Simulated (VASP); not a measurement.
Set up this calculation in VASP 6.6.1, as the native input.

| Item | Value |
| --- | --- |
| Task | single point |
| Functional | LDA |
| Potentials or basis | VASP PAW LDA potentials, release 64 (Ba_sv, Al, Ge_d, H) |
| Cutoff | 410 eV |
| k mesh | 5 × 5 × 4 |
| Occupations | fermi-dirac, width 0.08 eV |
| Spin | no spin polarisation |
| Dipole correction | no |
| Further INCAR settings | ALGO = Normal; EDIFF = 1e-06; NBANDS = 22 |

The structure of BaAlGeH lies in POSCAR:

```
BaAlGeH
1.0
    4.3448400000      0.0000000000      0.0000000000
   -2.1724200000      3.7627418154      0.0000000000
    0.0000000000      0.0000000000      5.2160600000
Ba Al Ge H
1 1 1 1
Direct
    0.0033032554      0.0050253249     -0.0019865569
    0.6648560695      0.3335115885      0.5543193522
    0.3311908262      0.6535311538      0.4550279330
    0.6653475556      0.3518673523      0.8952105612
```

The input as run:

INCAR

```
ALGO = Normal
EDIFF = 1E-6
ENCUT = 410
GGA_COMPAT = F
ISIF = 2
ISMEAR = -1
LASPH = T
LCHARG = F
LREAL = F
LWAVE = F
NBANDS = 22
NELM = 120
PREC = Accurate
SIGMA = 0.08
```

KPOINTS

```
k-points
0
Gamma
  5 5 4
```

Potentials or basis: VASP PAW LDA potentials, release 64 (Ba_sv, Al, Ge_d, H).

The run is started by

```console
$ cat potpaw_LDA.64/Ba_sv/POTCAR potpaw_LDA.64/Al/POTCAR potpaw_LDA.64/Ge_d/POTCAR potpaw_LDA.64/H/POTCAR > POTCAR
$ mpirun -np 1 vasp_std > vasp.out
```

Results of the run:

```
Pressure               : -2.6 GPa
Largest force          : 0.492 eV/Å
Band gap on the k mesh : 0.75 eV (least direct gap 1.09 eV)
```

Caveat: spin-orbit coupling is left out, which moves the levels of the heavy elements.

Wall time 43 s on 1 thread of Intel(R) Xeon(R) Processor (Emerald Rapids), with other jobs on the host, peak memory 0.21 GiB.
